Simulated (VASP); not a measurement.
# WS2 (P6_3/mmc) in VASP: notebook, part 2 of 2

VASP 6.6.1. The steps go on from the part before.

### 3 Relaxation of cell and atoms, PBE, target pressure 2 GPa, at which the enthalpy is minimised

This run uses another cell than the first one, of 18.24 Å³/atom.

INCAR

```
SYSTEM = WS2
  PREC = Accurate
  ENCUT = 600
  EDIFF = 1E-7
  ISMEAR = -1
  SIGMA = 0.05
  LREAL = .False.
  LASPH = .True.
  NELM = 80
  ALGO = Normal
  ISIF = 3
  LWAVE = .False.
  LCHARG = .False.
  GGA = PE
  IBRION = 2
  NSW = 60
  EDIFFG = -0.01
  PSTRESS = 20.0
```

KPOINTS

```
Automatic mesh
0
Gamma
  10 10 3
  0 0 0
```

POSCAR

```
WS2
1.0
    3.1800000000      0.0000000000      0.0000000000
   -1.5900000000      2.7539607840      0.0000000000
    0.0000000000      0.0000000000     12.5000000000
W S
2 4
Direct
    0.6666666667      0.3333333333      0.7500000000
    0.3333333333      0.6666666667      0.2500000000
    0.6666666667      0.3333333333      0.3750000000
    0.3333333333      0.6666666667      0.8750000000
    0.6666666667      0.3333333333      0.1250000000
    0.3333333333      0.6666666667      0.6250000000
```

Potentials or basis: VASP PAW PBE potentials, release 64 (W_sv, S).

The run is started by

```console
cat potpaw_PBE.64/W_sv/POTCAR potpaw_PBE.64/S/POTCAR > POTCAR
mpirun -np 1 vasp_std > vasp.out
```

OUTCAR:

```text
SYSTEM = WS2
   PREC = Accurate
   ENCUT = 600
   EDIFF = 1E-7
   ISMEAR = -1
   LREAL = .False.
   LASPH = .True.
   NELM = 80
   ISIF = 3
   GGA = PE
   IBRION = 2
   NSW = 60
   EDIFFG = -0.01
   PSTRESS = 20.0

 ion  position               nearest neighbor table
   1  0.667  0.333  0.750-   4 2.41   6 2.41   4 2.41   6 2.41   4 2.41   6 2.41
   2  0.333  0.667  0.250-   3 2.41   5 2.41   3 2.41   5 2.41   3 2.41   5 2.41
   3  0.667  0.333  0.375-   2 2.41   2 2.41   2 2.41
   4  0.333  0.667  0.875-   1 2.41   1 2.41   1 2.41
   5  0.667  0.333  0.125-   2 2.41   2 2.41   2 2.41
   6  0.333  0.667  0.625-   1 2.41   1 2.41   1 2.41

  LATTYP: Found a hexagonal cell.
 ALAT       =     3.1800000000
 C/A-ratio  =     3.9308176101

  Lattice vectors:

 A1 = (   3.1800000000,   0.0000000000,   0.0000000000)
 A2 = (  -1.5900000000,   2.7539607840,   0.0000000000)
 A3 = (   0.0000000000,   0.0000000000,  12.5000000000)
[... 403 lines left out ...]
  ---------------------------------------------------
  free energy    TOTEN  =       -47.29459553 eV

  energy without entropy =      -47.29459530  energy(sigma->0) =      -47.29459542

 E-fermi :   7.5112     XC(G=0): -10.7364

 val. band max:        6.9757582529   @ k =   0.0000   0.0000   0.0000
 cond. band min:       8.1646717010   @ k =   0.2000   0.2000   0.0000
 fundamental gap:      1.1889134481
 Fermi energy:         7.5112190043

 k-point     1 :       0.0000    0.0000    0.0000
  band No.  band energies     occupation
      1     -67.5783      2.00000
      2     -67.5783      2.00000
      3     -31.8205      2.00000
      4     -31.8204      2.00000
      5     -31.6599      2.00000
      6     -31.6599      2.00000
[... 805 lines left out ...]
     30       9.7829      0.00000
     31      10.3991      0.00000

 [... further k-points ...]

------------------------ aborting loop because EDIFF is reached ----------------------------------------

  FORCE on cell =-STRESS in cart. coord.  units (eV):
  Direction    XX          YY          ZZ          XY          YZ          ZX
  --------------------------------------------------------------------------------------
  -------------------------------------------------------------------------------------
  Total        1.3144262      1.3144262      1.3202882      0.0000000     -0.0000000      0.0000000
  in kB       19.1380010     19.1380010     19.2233517      0.0000000     -0.0000000      0.0000000
  external PRESSURE =      -0.8335488 kB  Pullay stress =      20.0000000 kB
[... 25 lines left out ...]
  energy  without entropy=      -47.2945953012  energy(sigma->0) =      -47.29459542

  enthalpy is  TOTEN    =       -45.9209660170 eV   P V=        1.3736295177

 reached required accuracy - stopping structural energy minimisation
```

OSZICAR:

```text
N       E                     dE             d eps       ncg     rms          rms(c)
DAV:   1     0.555584114833E+03    0.55558E+03   -0.31072E+04  1872   0.186E+03
[... 107 lines left out ...]
DAV:   1    -0.472953853087E+02   -0.23599E-02   -0.21723E-02  1839   0.117E+00    0.248E-01
DAV:   2    -0.472947448652E+02    0.64044E-03   -0.43383E-03  1971   0.436E-01    0.131E-01
DAV:   3    -0.472946398342E+02    0.10503E-03   -0.30590E-04  1935   0.910E-02    0.400E-02
DAV:   4    -0.472946039395E+02    0.35895E-04   -0.10593E-04  2003   0.515E-02    0.209E-02
DAV:   5    -0.472945991225E+02    0.48169E-05   -0.91843E-06  2229   0.203E-02    0.160E-02
DAV:   6    -0.472945958798E+02    0.32427E-05   -0.38111E-06  2194   0.110E-02    0.299E-03
DAV:   7    -0.472945954515E+02    0.42828E-06   -0.50489E-07  1792   0.375E-03    0.968E-04
DAV:   8    -0.472945955347E+02   -0.83243E-07   -0.70991E-08  1036   0.166E-03
  11 F= -.45920966E+02 E0= -.45920966E+02  d E =-.142914E-04
```

CONTCAR:

```text
WS2
   1.00000000000000
     3.1713554960485277    0.0000000000000000    0.0000000000000000
    -1.5856777480242639    2.7464744239646657   -0.0000000000000000
     0.0000000000000000   -0.0000000000000000   12.6336754206398520
  W               S
     2     4
Direct
     0.6666666667000030    0.3333333332999970    0.7500000000000000
     0.3333333332999970    0.6666666667000030    0.2500000000000000
     0.6666666667000030    0.3333333332999970    0.3745276872502282
     0.3333333332999970    0.6666666667000030    0.8745276872502282
     0.6666666667000030    0.3333333332999970    0.1254723127497717
     0.3333333332999970    0.6666666667000030    0.6254723127497718

  0.00000000E+00  0.00000000E+00  0.00000000E+00
  0.00000000E+00  0.00000000E+00  0.00000000E+00
  0.00000000E+00  0.00000000E+00  0.00000000E+00
  0.00000000E+00  0.00000000E+00  0.00000000E+00
  0.00000000E+00  0.00000000E+00  0.00000000E+00
  0.00000000E+00  0.00000000E+00  0.00000000E+00
```

It took 11 min on 1 thread of AMD EPYC 7R13 (Zen 3), shared host; peak memory 0.3 GiB.

What came out:

```
Free energy                                                : -47.2946 eV
Relaxed volume                                             : 18.34 Å³/atom
Relaxed cell                                               : a = 3.171 Å, b = 3.171 Å, c = 12.634 Å, α = 90.00°, β = 90.00°, γ = 120.00°
Space group after relaxing (to 0.1 Å)                      : P6_3/mmc (No. 194)
Energy change on relaxing (the run minimises the enthalpy) : -1.9 meV/atom
Ionic steps                                                : 11
Pressure after relaxing                                    : 1.9 GPa
Largest force after relaxing                               : 0.008 eV/Å
Band gap on the k mesh                                     : 1.19 eV (least direct gap 2.13 eV)
```

Forces in eV/Å, atoms in the order of the input:
```
W    0.000  0.000  0.000
W    0.000  0.000  0.000
S    0.000  0.000 -0.008
S    0.000  0.000 -0.008
S    0.000  0.000  0.008
S    0.000  0.000  0.008
```

The path:
| step | energy change (eV) | largest force (eV/Å) | pressure (GPa) | volume (Å³) |
| --- | --- | --- | --- | --- |
| 1 | 0.0000 | 0.1307 | 2.28 | 109.47 |
| 2 | -0.0064 | 0.2006 | 0.81 | 109.97 |
| 3 | -0.0063 | 0.0383 | 1.53 | 109.72 |
| 4 | 0.0013 | 0.0006 | 2.44 | 109.08 |
| 5 | -0.0027 | 0.0165 | 2.04 | 109.36 |
| 6 | -0.0028 | 0.0170 | 2.03 | 109.37 |
| 7 | -0.0034 | 0.0146 | 2.03 | 109.41 |
| 8 | -0.0051 | 0.0073 | 2.04 | 109.54 |
| 9 | -0.0085 | 0.0073 | 2.06 | 109.79 |
| 10 | -0.0100 | 0.0144 | 2.07 | 109.92 |
| 11 | -0.0116 | 0.0081 | 1.92 | 110.04 |

Final structure:
```
CELL_PARAMETERS angstrom
3.17136 0.00000 0.00000
-1.58568 2.74647 0.00000
0.00000 0.00000 12.63368
ATOMIC_POSITIONS crystal
W 0.66667 0.33333 0.75000
W 0.33333 0.66667 0.25000
S 0.66667 0.33333 0.37453
S 0.33333 0.66667 0.87453
S 0.66667 0.33333 0.12547
S 0.33333 0.66667 0.62547
```

Levels at points of the mesh, in eV from the valence-band top:
```
           k point  band 23  band 24  band 25  band 26  band 27  band 28  band 29  band 30
(0.00, 0.00, 0.00)    -2.11    -1.61    -1.06     0.00     2.36     2.36     2.37     2.37
(0.50, 0.00, 0.00)    -1.87    -1.72    -1.58    -1.44     2.35     2.38     2.67     2.90
```

Caveat: the cell is relaxed towards a set pressure, so the run minimises the enthalpy, not the energy; spin-orbit coupling is left out, which moves the levels of the heavy elements; an odd mesh through Γ misses points on the zone boundary, where band edges can lie; this functional lacks dispersion, which binds the layers, so the pressure and a relaxed spacing across them are unreliable. Zero-point motion and thermal expansion aren't in these numbers.

### 4 Single point, RPBE+D3(BJ)

This run uses another cell than the first one, of 14.62 Å³/atom.

INCAR

```
SYSTEM = WS2
PREC     = Accurate       ! precision mode
ENCUT    = 520            ! plane-wave cutoff, eV
EDIFF    = 1E-6           ! SCF threshold, eV
ISMEAR   = -1             ! smearing method
SIGMA    = 0.05           ! smearing width, eV
LREAL    = .FALSE.        ! projectors in reciprocal space
LASPH    = .TRUE.         ! aspherical terms in the spheres
NELM     = 80             ! most SCF steps
ALGO     = Normal         ! electronic algorithm
ISIF     = 2              ! what is computed and relaxed
LWAVE    = .FALSE.        ! write WAVECAR
LCHARG   = .FALSE.        ! write CHGCAR
GGA      = RP             ! functional
IVDW     = 12             ! dispersion correction
NBANDS   = 35             ! bands
```

KPOINTS

```
regular mesh
0
G
  10 10 3
  0 0 0
```

POSCAR

```
WS2
1.0
    3.0038946675      0.0000000000      0.0000000000
   -1.5019473338      2.6014490924      0.0000000000
    0.0000000000      0.0000000000     11.2285790126
W S
2 4
Direct
    0.6666666667      0.3333333333      0.7500000000
    0.3333333333      0.6666666667      0.2500000000
    0.6666666667      0.3333333333      0.3926139323
    0.3333333333      0.6666666667      0.8926139323
    0.6666666667      0.3333333333      0.1073860677
    0.3333333333      0.6666666667      0.6073860677
```

The run is started by

```console
cat potpaw_PBE.64/W_sv/POTCAR potpaw_PBE.64/S/POTCAR > POTCAR
mpirun -np 1 vasp_std > vasp.out
```

It took 38 s on 1 thread of Intel Xeon 6975P-C (Granite Rapids), shared host; peak memory 0.25 GiB.

The run converged. Its results:

```yaml
Free_energy: -58.1687 eV
Pressure: -0.1 GPa
Largest_force: 0.011 eV/Å
Band_gap_on_the_k_mesh: 0.36 eV (least direct gap 1.71 eV)
Dispersion_energy_per_atom: -2.539 eV
```

Forces on the atoms (eV/Å):
```
W    0.000  0.000  0.000
W    0.000  0.000  0.000
S    0.000  0.000 -0.011
S    0.000  0.000 -0.011
S    0.000  0.000  0.011
S    0.000  0.000  0.011
```

Levels at points of the mesh, in eV from the valence-band top:
```tsv
k point	band 23	band 24	band 25	band 26	band 27	band 28	band 29	band 30
(0.00, 0.00, 0.00)	-2.05	-2.05	-0.97	0.00	2.07	2.07	2.37	2.37
(0.50, 0.00, 0.00)	-2.33	-2.27	-1.95	-1.51	2.32	2.81	2.92	2.97
```

Caveat: the PAW data sets were made with another functional, which shifts forces and pressure a little; spin-orbit coupling is left out, which moves the levels of the heavy elements; an odd mesh through Γ misses points on the zone boundary, where band edges can lie.

### 5 Single point, RPBE+D4

This run uses another cell than the first one, of 16.75 Å³/atom.

INCAR

```
ALGO = Normal
EDIFF = 1E-6
ENCUT = 520
GGA = RP
ISIF = 2
ISMEAR = -1
IVDW = 13
LASPH = T
LCHARG = F
LREAL = F
LWAVE = F
NBANDS = 35
NELM = 100
PREC = Accurate
SIGMA = 0.05
```

KPOINTS

```
k-points
0
Gamma
  10 10 3
```

POSCAR

```
WS2
1.0
    3.1339150997      0.0000000000      0.0000000000
   -1.5669575498      2.7140500896      0.0000000000
    0.0000000000      0.0000000000     11.8146986938
W S
2 4
Direct
    0.6666666667      0.3333333333      0.7500000000
    0.3333333333      0.6666666667      0.2500000000
    0.6666666667      0.3333333333      0.3838397964
    0.3333333333      0.6666666667      0.8838397964
    0.6666666667      0.3333333333      0.1161602036
    0.3333333333      0.6666666667      0.6161602036
```

The run is started by

```console
cat potpaw_PBE.64/W_sv/POTCAR potpaw_PBE.64/S/POTCAR > POTCAR
mpirun -np 1 vasp_std > vasp.out
```

Run time: 43 s. Hardware: 1 thread of Intel Xeon 6975P-C (Granite Rapids), shared host; peak memory 0.25 GiB.

The run converged. Its results:

| Property | Result |
| --- | --- |
| Free energy | -49.9802 eV |
| Pressure | -0.1 GPa |
| Largest force | 0.019 eV/Å |
| Band gap on the k mesh | 0.85 eV (least direct gap 2.17 eV) |
| Dispersion energy per atom | -0.935 eV |

Forces in eV/Å, atoms in the order of the input:
```
W    0.000  0.000  0.000
W    0.000  0.000  0.000
S    0.000  0.000 -0.019
S    0.000  0.000 -0.019
S    0.000  0.000  0.019
S    0.000  0.000  0.019
```

Levels at points of the mesh, in eV from the valence-band top:
```
           k point  band 23  band 24  band 25  band 26  band 27  band 28  band 29  band 30
(0.00, 0.00, 0.00)    -2.22    -1.44    -1.27     0.00     2.17     2.17     2.22     2.22
(0.50, 0.00, 0.00)    -2.14    -1.93    -1.77    -1.63     2.32     2.38     2.50     2.94
```

Caveat: the PAW data sets were made with another functional, which shifts forces and pressure a little; spin-orbit coupling is left out, which moves the levels of the heavy elements; an odd mesh through Γ misses points on the zone boundary, where band edges can lie.

### 6 Overview

| task | level | cell | cutoff (eV) | gap on the mesh (eV) | pressure (GPa) | largest force (eV/Å) |
| --- | --- | --- | --- | --- | --- | --- |
| single point | PBE | a = 3.171, b = 3.171, c = 12.637 Å, angles 90.0, 90.0, 120.0°, 6 atoms, atomic positions A | 520 | 1.19 | 2.0 | - |
| relaxation of cell and atoms | PBE | relaxed to 2 GPa from a = 3.180, b = 3.180, c = 12.500 Å, angles 90.0, 90.0, 120.0°, 6 atoms, atomic positions A | 600 | 1.19 | 1.9 | 0.01 |
| single point | RPBE+D3(BJ) | a = 3.004, b = 3.004, c = 11.229 Å, angles 90.0, 90.0, 120.0°, 6 atoms, atomic positions B | 520 | 0.36 | -0.1 | 0.01 |
| single point | RPBE+D4 | a = 3.134, b = 3.134, c = 11.815 Å, angles 90.0, 90.0, 120.0°, 6 atoms, atomic positions C | 520 | 0.85 | -0.1 | 0.02 |

Alike in all rows: potentials or basis VASP PAW PBE potentials, release 64 (W_sv, S); no spin polarisation; k mesh 10 × 10 × 3; smearing fermi-dirac 0.05 eV.

Caveats: spin-orbit coupling is left out, which moves the levels of the heavy elements; an odd mesh through Γ misses points on the zone boundary, where band edges can lie; this functional lacks dispersion, which binds the layers, so the pressure and a relaxed spacing across them are unreliable (at least some runs); the PAW data sets were made with another functional, which shifts forces and pressure a little (at least some runs); the cell is relaxed towards a set pressure, so the run minimises the enthalpy, not the energy (at least some runs).

Absolute energies hang on the potentials; compare differences alone.
